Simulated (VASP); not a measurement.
Write the native input for VASP 6.6.1 that does the following.

```yaml
Task: single point
Functional: PBE
Potentials_or_basis: VASP PAW PBE potentials, release 64 (Cd, S)
Cutoff: 500 eV
k_mesh: 8 × 8 × 8
Occupations: gaussian, width 0.02 eV
Spin: no spin polarisation
Dipole_correction: no
Further_INCAR_settings: ALGO = Normal; EDIFF = 1e-06; NBANDS = 16
```

The structure of CdS lies in POSCAR:

```
CdS
1.0
    0.0000000000      2.9633438422      2.9633438422
    2.9633438422      0.0000000000      2.9633438422
    2.9633438422      2.9633438422      0.0000000000
Cd S
1 1
Direct
    0.0000000000      0.0000000000      0.0000000000
    0.2500000000      0.2500000000      0.2500000000
```

These files were run (other wordings do the same):

INCAR

```
PREC = Accurate
ENCUT = 500
EDIFF = 1E-6
ISMEAR = 0
SIGMA = 0.02
LREAL = F
LASPH = T
NELM = 120
ALGO = Normal
ISIF = 2
LWAVE = F
LCHARG = F
GGA = PE
NBANDS = 16
GGA_COMPAT = F
```

KPOINTS

```
regular mesh
0
Gamma
  8 8 8
```

Potentials or basis: VASP PAW PBE potentials, release 64 (Cd, S).

Launch:

```sh
$ cat potpaw_PBE.64/Cd/POTCAR potpaw_PBE.64/S/POTCAR > POTCAR
$ mpirun -np 1 vasp_std > vasp.out
```

It gave:

```yaml
Pressure: 0.3 GPa
Band_gap_on_the_k_mesh: 1.04 eV
```

It took 12 s on 1 thread of Intel Xeon 8481C (shared host), peak memory 0.18 GiB.
